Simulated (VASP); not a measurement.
# AlN in VASP: notebook

The runs below take AlN through single point, relaxation of the atoms, with PBE.

Everything below comes from runs of VASP 6.6.1. Logs are shortened: lines on timing, memory, paths and dates and some standing lists are left out, and cuts for length are marked.

## 1. The cell of the first run

The typed cell holds 16 atoms: a = 6.260 Å, b = 6.260 Å, c = 5.017 Å, α = 90.00°, β = 90.00°, γ = 120.00°.

## 2. Single point, PBE

INCAR

```
SYSTEM = AlN
PREC     = Accurate       ! precision mode
ENCUT    = 600            ! plane-wave cutoff, eV
EDIFF    = 1E-6           ! SCF threshold, eV
ISMEAR   = -1             ! smearing method
SIGMA    = 0.01           ! smearing width, eV
LREAL    = .FALSE.        ! projectors in reciprocal space
LASPH    = .TRUE.         ! aspherical terms in the spheres
NELM     = 120            ! most SCF steps
ALGO     = Normal         ! electronic algorithm
ISIF     = 2              ! what is computed and relaxed
LWAVE    = .FALSE.        ! write WAVECAR
LCHARG   = .FALSE.        ! write CHGCAR
GGA      = PE             ! functional
NBANDS   = 46             ! bands
GGA_COMPAT= .FALSE.
```

KPOINTS

```
Automatic mesh
0
Gamma
  1 1 2
  0.25 0.25 0.25
```

POSCAR

```
AlN
1.0
    6.2595139092      0.0000000618      0.0000000000
   -3.1297570081      5.4208980298      0.0000000000
    0.0000000000      0.0000000000      5.0174032950
Al N
8 8
Direct
    0.3335522861      0.1664662598      0.5000248652
    0.3335522861      0.6664662598      0.5000248652
    0.8335522861      0.1664662598      0.5000248652
    0.8335522861      0.6664662598      0.5000248652
    0.1664662598      0.3335522861      0.0000248652
    0.1664662598      0.8335522861      0.0000248652
    0.6664662598      0.3335522861      0.0000248652
    0.6664662598      0.8335522861      0.0000248652
    0.3319614870      0.1680199671      0.8799751348
    0.1680199671      0.3319614870      0.3799751348
    0.3319614870      0.6680199671      0.8799751348
    0.1680199671      0.8319614870      0.3799751348
    0.8319614870      0.1680199671      0.8799751348
    0.6680199671      0.3319614870      0.3799751348
    0.8319614870      0.6680199671      0.8799751348
    0.6680199671      0.8319614870      0.3799751348
```

Potentials or basis: VASP PAW PBE potentials, release 64 (Al, N).

The run is started by

```sh
$ cat potpaw_PBE.64/Al/POTCAR potpaw_PBE.64/N/POTCAR > POTCAR
$ mpirun -np 1 vasp_std > vasp.out
```

OUTCAR:

```text
SYSTEM = AlN
   PREC = Accurate
   ENCUT = 600
   EDIFF = 1E-6
   ISMEAR = -1
   LREAL = .FALSE.
   LASPH = .TRUE.
   NELM = 120
   ISIF = 2
   GGA = PE

 ion  position               nearest neighbor table
   1  0.334  0.166  0.500-  10 1.89   9 1.91  14 1.91  12 1.91   6 3.09   6 3.09   7 3.09   7 3.09
                             5 3.09   5 3.09   2 3.13   2 3.13   3 3.13   3 3.13   4 3.13   4 3.13
   2  0.334  0.666  0.500-  12 1.89  11 1.91  16 1.91  10 1.91   5 3.09   5 3.09   8 3.09   8 3.09
                             6 3.09   6 3.09   1 3.13   1 3.13   4 3.13   4 3.13   3 3.13   3 3.13
   3  0.834  0.166  0.500-  14 1.89  13 1.91  10 1.91  16 1.91   8 3.09   8 3.09   5 3.09   5 3.09
                             7 3.09   7 3.09   4 3.13   4 3.13   1 3.13   1 3.13   2 3.13   2 3.13
   4  0.834  0.666  0.500-  16 1.89  15 1.91  12 1.91  14 1.91   7 3.09   7 3.09   6 3.09   6 3.09
                             8 3.09   8 3.09   3 3.13   3 3.13   2 3.13   2 3.13   1 3.13   1 3.13
   5  0.166  0.334  0.000-   9 1.89  10 1.91  11 1.91  13 1.91   2 3.09   2 3.09   3 3.09   3 3.09
                             1 3.09   1 3.09   6 3.13   6 3.13   7 3.13   7 3.13   8 3.13   8 3.13
   6  0.166  0.834  0.000-  11 1.89  12 1.91   9 1.91  15 1.91   1 3.09   1 3.09   4 3.09   4 3.09
                             2 3.09   2 3.09   5 3.13   5 3.13   8 3.13   8 3.13   7 3.13   7 3.13
   7  0.666  0.334  0.000-  13 1.89  14 1.91  15 1.91   9 1.91   4 3.09   4 3.09   1 3.09   1 3.09
                             3 3.09   3 3.09   8 3.13   8 3.13   5 3.13   5 3.13   6 3.13   6 3.13
   8  0.666  0.834  0.000-  15 1.89  16 1.91  13 1.91  11 1.91   3 3.09   3 3.09   2 3.09   2 3.09
                             4 3.09   4 3.09   7 3.13   7 3.13   6 3.13   6 3.13   5 3.13   5 3.13
   9  0.332  0.168  0.880-   5 1.89   1 1.91   6 1.91   7 1.91
[... 14 lines left out ...]
 A1 = (   6.2595139092,   0.0000000618,   0.0000000000)
 A2 = (  -3.1297570081,   5.4208980298,   0.0000000000)
 A3 = (   0.0000000000,   0.0000000000,   5.0174032950)

Analysis of symmetry for initial positions (statically):
=====================================================================
 Subroutine PRICEL returns following result:

  LATTYP: Found a hexagonal cell.
 ALAT       =     3.1297569546
 C/A-ratio  =     1.6031287310

  Lattice vectors:

 A1 = (   3.1297569546,   0.0000000309,   0.0000000000)
 A2 = (  -1.5648785040,   2.7104490149,   0.0000000000)
 A3 = (   0.0000000000,   0.0000000000,   5.0174032950)

   4 primitive cells build up your supercell.

 Routine SETGRP: Setting up the symmetry group for a
 hexagonal supercell.

 Subroutine GETGRP returns: Found  2 space group operations
 (whereof  1 operations were pure point group operations)
 out of a pool of 24 trial point group operations.

The static configuration has the point symmetry C_1 .
 The point group associated with its full space group is C_1h.

Analysis of symmetry for dynamics (positions and initial velocities):
=====================================================================
 Subroutine PRICEL returns following result:

  LATTYP: Found a hexagonal cell.
 ALAT       =     3.1297569546
 C/A-ratio  =     1.6031287310

  Lattice vectors:

 A1 = (   3.1297569546,   0.0000000309,   0.0000000000)
 A2 = (  -1.5648785040,   2.7104490149,   0.0000000000)
 A3 = (   0.0000000000,   0.0000000000,   5.0174032950)

   4 primitive cells build up your supercell.

 Routine SETGRP: Setting up the symmetry group for a
 hexagonal supercell.

 Subroutine GETGRP returns: Found  2 space group operations
 (whereof  1 operations were pure point group operations)
 out of a pool of 24 trial point group operations.

The dynamic configuration has the point symmetry C_1 .
 The point group associated with its full space group is C_1h.

 Subroutine INISYM returns: Found  2 space group operations
 (whereof  1 operations are pure point group operations),
 and found     4 'primitive' translations

----------------------------------------------------------------------------------------

                                     Primitive cell

  volume of cell :      42.5629

  direct lattice vectors                    reciprocal lattice vectors
     3.129756955  0.000000031  0.000000000     0.319513626  0.184471282  0.000000000
    -1.564878504  2.710449015  0.000000000    -0.000000004  0.368942559  0.000000000
     0.000000000  0.000000000  5.017403295     0.000000000  0.000000000  0.199306283

  length of vectors
     3.129756955  3.129756955  5.017403295     0.368942559  0.368942559  0.199306283

  position of ions in fractional coordinates (direct lattice)
     0.667104572  0.332932520  0.500024865
     0.332932520  0.667104572  0.000024865
     0.663922974  0.336039934  0.879975135
     0.336039934  0.663922974  0.379975135

  ion indices of the primitive-cell ions
   primitive index   ion index
                 1           1
                 2           5
                 3           9
                 4          10

----------------------------------------------------------------------------------------

 KPOINTS: Automatic mesh

Automatic generation of k-mesh.
 Grid dimensions read from file:
 generate k-points for:    1    1    2

 Generating k-lattice:

  Cartesian coordinates                     Fractional coordinates (reciprocal lattice)
     0.159756813  0.092235641  0.000000000     1.000000000 -0.000000000  0.000000000
    -0.000000002  0.184471279  0.000000000     0.000000000  1.000000000  0.000000000
     0.000000000  0.000000000  0.099653141     0.000000000  0.000000000  0.500000000

  Length of vectors
     0.184471279  0.184471279  0.099653141

  Shift w.r.t. Gamma in fractional coordinates (k-lattice)
     0.250000000  0.250000000  0.250000000

 Subroutine IBZKPT returns following result:
 ===========================================

 Found      8 irreducible k-points:

 Following reciprocal coordinates:
            Coordinates               Weight
  0.250000  0.250000  0.125000      2.000000
 -0.250000  0.500000  0.125000      4.000000
  0.500000  0.250000  0.125000      4.000000
 -0.250000 -0.250000  0.125000      2.000000
  0.250000  0.250000 -0.375000      2.000000
 -0.250000  0.500000 -0.375000      4.000000
  0.500000  0.250000 -0.375000      4.000000
 -0.250000 -0.250000 -0.375000      2.000000
   k-points           NKPTS =      8   k-points in BZ     NKDIM =      8   number of bands    NBANDS=     46
   number of dos      NEDOS =    301   number of ions     NIONS =     16
   total plane-waves  NPLWV = 100000
   dimension x,y,z NGX =    50 NGY =   50 NGZ =   40
   dimension x,y,z NGXF=   100 NGYF=  100 NGZF=   80
   ions per type =               8   8
   NGX,Y,Z   is equivalent  to a cutoff of  13.28, 13.28, 13.25 a.u.
   NGXF,Y,Z  is equivalent  to a cutoff of  26.56, 26.56, 26.51 a.u.
 SYSTEM =  AlN
   PREC   = accura    normal or accurate (medium, high low for compatibility)
   ISTART =      0    job   : 0-new  1-cont  2-samecut
   ICHARG =      2    charge: 1-file 2-atom 10-const
   ISPIN  =      1    spin polarized calculation?
   LNONCOLLINEAR =      F non collinear calculations
   LSORBIT =      F    spin-orbit coupling
   LASPH  =      T    aspherical Exc in radial PAW
   ENCUT  =  600.0 eV  44.10 Ry    6.64 a.u.  12.50 12.50 10.02*2*pi/ulx,y,z
   NELM   =    120;   NELMIN=  2; NELMDL= -5     # of ELM steps
   EDIFF  = 0.1E-05   stopping-criterion for ELM
   LREAL  =      F    real-space projection
   EDIFFG = 0.1E-04   stopping-criterion for IOM
   NSW    =      0    number of steps for IOM
   IBRION =     -1    ionic relax: 0-MD 1-quasi-New 2-CG
   NFREE  =      0    steps in history (QN), initial steepest desc. (CG)
   ISIF   =      2    stress and relaxation
   ISYM   =      2    0-nonsym 1-usesym 2-fastsym
   POTIM  = 0.5000    time-step for ionic-motion
   TEBEG  =    0.0;   TEEND  =   0.0 temperature during run
   PSTRESS=    0.0 pullay stress
   NELECT =      64.0000    total number of electrons
   NUPDOWN=      -1.0000    fix difference up-down
   EMIN   =  10.00;   EMAX   =-10.00  energy-range for DOS
   EFERMI =   0.00;   METHOD = LEGACY
   ISMEAR =    -1;   SIGMA  =   0.01  broadening in eV -4-tet -1-fermi 0-gaus
   EFERMI_NEDOS =   21; number of points for ismear=-14 and -15
   IALGO  =     38    algorithm
   IMIX   =      4    mixing-type and parameters
     AMIX     =   0.40;   BMIX     =  1.00
     AMIX_MAG =   1.60;   BMIX_MAG =  1.00
  volume/ion in A,a.u.               =      10.64        71.81
  Fermi-wavevector in a.u.,A,eV,Ry     =   1.181511  2.232733 18.993310  1.395969
  Thomas-Fermi vector in A             =   2.317783
   LORBIT       =      0    0 simple, 1 ext, 2 COOP (PROOUT), +10 PAW based schemes
   GGA     = PE    functional components
   LHFCALC =     F    Hartree Fock is set to
   AEXX    =    0.0000 exact exchange contribution
   IVDW    =     0    specifies the selected vdW correction
   LEPSILON=     F    determine dielectric tensor
   LRPA    =     F    only Hartree local field effects (RPA)
 non-spin polarized calculation
  energy-cutoff  :      600.00
  volume of cell :      170.25
 maximum number of plane-waves:      5678
   NGX = 25   NGY = 25   NGZ = 21

 number of electron      63.9999994 magnetization

 Free energy of the ion-electron system (eV)
  ---------------------------------------------------
  ext. energy  EPLUGINS =         0.00000000
  ---------------------------------------------------
  free energy    TOTEN  =      -120.66865850 eV

  energy without entropy =     -120.66865850  energy(sigma->0) =     -120.66865850

 E-fermi :   5.8297     XC(G=0): -10.8437

 val. band max:        5.5609006782   @ k =  -0.2500  -0.2500   0.1250
 cond. band min:      11.2966388914   @ k =  -0.2500   0.5000   0.1250
 fundamental gap:      5.7357382132
 Fermi energy:         5.8296948586

 k-point     1 :       0.2500    0.2500    0.1250
  band No.  band energies     occupation
      1      -8.5439      2.00000
      2      -7.9122      2.00000
      3      -7.9122      2.00000
      4      -6.8895      2.00000
      5      -6.8854      2.00000
      6      -6.6391      2.00000
[... 365 lines left out ...]
     43      14.7928      0.00000
     44      14.8580      0.00000
 [bands above 44 left out]

------------------------ aborting loop because EDIFF is reached ----------------------------------------

  FORCE on cell =-STRESS in cart. coord.  units (eV):
  Direction    XX          YY          ZZ          XY          YZ          ZX
  --------------------------------------------------------------------------------------
  -------------------------------------------------------------------------------------
  Total       -1.9066518     -2.9455368      2.4931593     -0.8997008     -0.0037884     -0.0021872
  in kB      -17.9428370    -27.7194223     23.4622546     -8.4667709     -0.0356509     -0.0205831
  external PRESSURE =      -7.4000016 kB  Pullay stress =       0.0000000 kB

 VOLUME and BASIS-vectors are now :
 -----------------------------------------------------------------------------
  energy-cutoff  :      600.00
  volume of cell :      170.25
      direct lattice vectors                 reciprocal lattice vectors
     6.259513909  0.000000062  0.000000000     0.159756813  0.092235641  0.000000000
    -3.129757008  5.420898030  0.000000000    -0.000000002  0.184471279  0.000000000
     0.000000000  0.000000000  5.017403295     0.000000000  0.000000000  0.199306283

 POSITION                                       TOTAL-FORCE (eV/Angst)
 -----------------------------------------------------------------------------------
      1.56688      0.90240      2.50883         0.115697     -0.068597      0.010652
      0.00200      3.61285      2.50883         0.115697     -0.068597      0.010652
      4.69663      0.90240      2.50883         0.115697     -0.068597      0.010652
      3.13175      3.61285      2.50883         0.115697     -0.068597      0.010652
     -0.00194      1.80815      0.00012        -0.117255      0.065898      0.010652
     -1.56682      4.51860      0.00012        -0.117255      0.065898      0.010652
[... 8 lines left out ...]
      3.11693      3.62127      4.41519         0.179179     -0.101649     -0.010652
      1.57764      4.50998      1.90649        -0.177620      0.104349     -0.010652
 -----------------------------------------------------------------------------------
    total drift:                                0.000002      0.000004      0.001532

  FREE ENERGIE OF THE ION-ELECTRON SYSTEM (eV)
  ---------------------------------------------------
  free  energy   TOTEN  =      -120.6686584950 eV

  energy  without entropy=     -120.6686584950  energy(sigma->0) =     -120.66865850
```

Wall time 1.9 min (1 thread of AMD EPYC (Zen 3), shared host); peak memory 0.28 GiB.

What came out:

| Quantity | Value |
| --- | --- |
| Free energy | -120.6687 eV |
| Pressure | -0.7 GPa |
| Largest force | 0.206 eV/Å |
| Band gap on the k mesh | 5.74 eV |

Forces on the atoms (eV/Å):
```
Al   0.116 -0.069  0.011
Al   0.116 -0.069  0.011
Al   0.116 -0.069  0.011
Al   0.116 -0.069  0.011
Al  -0.117  0.066  0.011
Al  -0.117  0.066  0.011
Al  -0.117  0.066  0.011
Al  -0.117  0.066  0.011
N    0.179 -0.102 -0.011
N   -0.178  0.104 -0.011
N    0.179 -0.102 -0.011
N   -0.178  0.104 -0.011
N    0.179 -0.102 -0.011
N   -0.178  0.104 -0.011
N    0.179 -0.102 -0.011
N   -0.178  0.104 -0.011
```

Caveat: the k points lie up to 0.58 Å⁻¹ apart; a shifted mesh leaves out Γ, where band edges can lie.

## 3. Relaxation of the atoms, PBE

INCAR

```
SYSTEM = AlN
ALGO = Normal ; EDIFF = 1E-7
EDIFFG = -0.03 ; ENCUT = 520
GGA = PE ; GGA_COMPAT = .False.
IBRION = 2 ; ISIF = 2
ISMEAR = -1 ; ISYM = 0
LASPH = .True. ; LCHARG = .False.
LREAL = .False. ; LWAVE = .False.
NELM = 120 ; NELMIN = 4
NSW = 100 ; PREC = Accurate
SIGMA = 0.01
```

KPOINTS is that of step 2.

POSCAR

```
AlN
1.0
    6.2595139100      0.0000000600      0.0000000000
   -3.1297570100      5.4208980300      0.0000000000
    0.0000000000      0.0000000000      5.0174032950
Al N
8 8
Direct
    0.3333333350      0.1666666650      0.4992353700
    0.1666666650      0.3333333350      0.9992353700
    0.3333333350      0.6666666650      0.4992353700
    0.1666666650      0.8333333350      0.9992353700
    0.8333333350      0.1666666650      0.4992353700
    0.6666666650      0.3333333350      0.9992353700
    0.8333333350      0.6666666650      0.4992353700
    0.6666666650      0.8333333350      0.9992353700
    0.3333333350      0.1666666650      0.8807646300
    0.1666666650      0.3333333350      0.3807646300
    0.3333333350      0.6666666650      0.8807646300
    0.1666666650      0.8333333350      0.3807646300
    0.8333333350      0.1666666650      0.8807646300
    0.6666666650      0.3333333350      0.3807646300
    0.8333333350      0.6666666650      0.8807646300
    0.6666666650      0.8333333350      0.3807646300
```

Potentials or basis: VASP PAW PBE potentials, release 64 (Al, N).

The run is started by

```sh
$ cat potpaw_PBE.64/Al/POTCAR potpaw_PBE.64/N/POTCAR > POTCAR
$ mpirun -np 1 vasp_std > vasp.out
```

Run time: 2 min. Hardware: 1 thread of Intel Xeon 8481C, shared host; peak memory 0.32 GiB.

It converged, with:

```yaml
Free_energy: -120.6672 eV
Energy_gained_by_relaxing: 0.2 meV/atom
Ionic_steps: 2
Pressure_after_relaxing: -0.6 GPa
Largest_force_after_relaxing: 0.021 eV/Å
Band_gap_on_the_k_mesh: 5.76 eV
```

Forces on the atoms (eV/Å):
```
Al   0.000  0.000 -0.021
Al   0.000  0.000 -0.021
Al   0.000  0.000 -0.021
Al   0.000  0.000 -0.021
Al   0.000  0.000 -0.021
Al   0.000  0.000 -0.021
Al   0.000  0.000 -0.021
Al   0.000  0.000 -0.021
N    0.000  0.000  0.021
N    0.000  0.000  0.021
N    0.000  0.000  0.021
N    0.000  0.000  0.021
N    0.000  0.000  0.021
N    0.000  0.000  0.021
N    0.000  0.000  0.021
N    0.000  0.000  0.021
```

Stress tensor (GPa, compression positive):
```
-2.28  0.00  0.00
 0.00 -2.28  0.00
 0.00  0.00  2.66
```

Step by step:
```
step  energy change (eV)  largest force (eV/Å)  pressure (GPa)
   1              0.0000                0.1056           -0.65
   2             -0.0035                0.0211           -0.63
```

Final structure:
```
CELL_PARAMETERS angstrom
6.25951 0.00000 0.00000
-3.12976 5.42090 0.00000
0.00000 0.00000 5.01740
ATOMIC_POSITIONS crystal
Al 0.33333 0.16667 0.50025
Al 0.16667 0.33333 0.00025
Al 0.33333 0.66667 0.50025
Al 0.16667 0.83333 0.00025
Al 0.83333 0.16667 0.50025
Al 0.66667 0.33333 0.00025
Al 0.83333 0.66667 0.50025
Al 0.66667 0.83333 0.00025
N 0.33333 0.16667 0.87975
N 0.16667 0.33333 0.37975
N 0.33333 0.66667 0.87975
N 0.16667 0.83333 0.37975
N 0.83333 0.16667 0.87975
N 0.66667 0.33333 0.37975
N 0.83333 0.66667 0.87975
N 0.66667 0.83333 0.37975
```

Levels at points of the mesh, in eV from the valence-band top:
```csv
k point,band 30,band 31,band 32,band 33,band 34,band 35
"(0.25, 0.25, 0.12)",-0.37,-0.23,0.00,5.76,6.34,6.83
```

Caveat: the k points lie up to 0.58 Å⁻¹ apart; a shifted mesh leaves out Γ, where band edges can lie. A k mesh can miss the band edges.
